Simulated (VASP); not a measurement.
Write the native input for VASP 6.6.1 that does the following.

| Property | Result |
| --- | --- |
| Task | single point |
| Functional | PBE |
| Potentials or basis | VASP PAW PBE potentials, release 64 (Sr_sv) |
| Cutoff | 520 eV |
| k mesh | 11 × 11 × 3 |
| Occupations | fermi-dirac, width 0.1 eV |
| Spin | no spin polarisation |
| Dipole correction | no |
| Further INCAR settings | ALGO = Normal; EDIFF = 1e-07; NBANDS = 28 |

The structure of Sr lies in POSCAR:

```
Sr
1.0
    4.2119511863      0.0000000000      0.0000000000
   -2.1059755931      3.6476567268      0.0000000000
    0.0000000000      0.0000000000     13.7842078686
Sr
4
Direct
    0.0000000000      0.0000000000      0.0000000000
    1.0000000000      1.0000000000      0.5000000000
    0.3333333333      0.6666666667      0.2500000000
    0.6666666667      0.3333333333      0.7500000000
```

This isn't the form of Sr at room conditions, which is fcc.

These files were run (other wordings do the same):

INCAR

```
ALGO = Normal ; EDIFF = 1E-7
ENCUT = 520 ; GGA = PE
ISIF = 2 ; ISMEAR = -1
LASPH = True ; LCHARG = False
LREAL = False ; LWAVE = False
NBANDS = 28 ; NELM = 80
PREC = Accurate ; SIGMA = 0.1
```

KPOINTS

```
k-points
0
Gamma
  11 11 3
```

Potentials or basis: VASP PAW PBE potentials, release 64 (Sr_sv).

The run is started by

```bash
$ cat potpaw_PBE.64/Sr_sv/POTCAR > POTCAR
$ mpirun -np 1 vasp_std > vasp.out
```

Results of the run:

| Quantity | Value |
| --- | --- |
| Pressure | 0.5 GPa |
| Band gap on the k mesh | zero (bands 20 and 21 overlap by 0.11 eV) |

Run time: 3.5 min on 1 thread of Oxide Virtual Turin-like Processor, with other jobs on the host, peak memory 0.36 GiB.
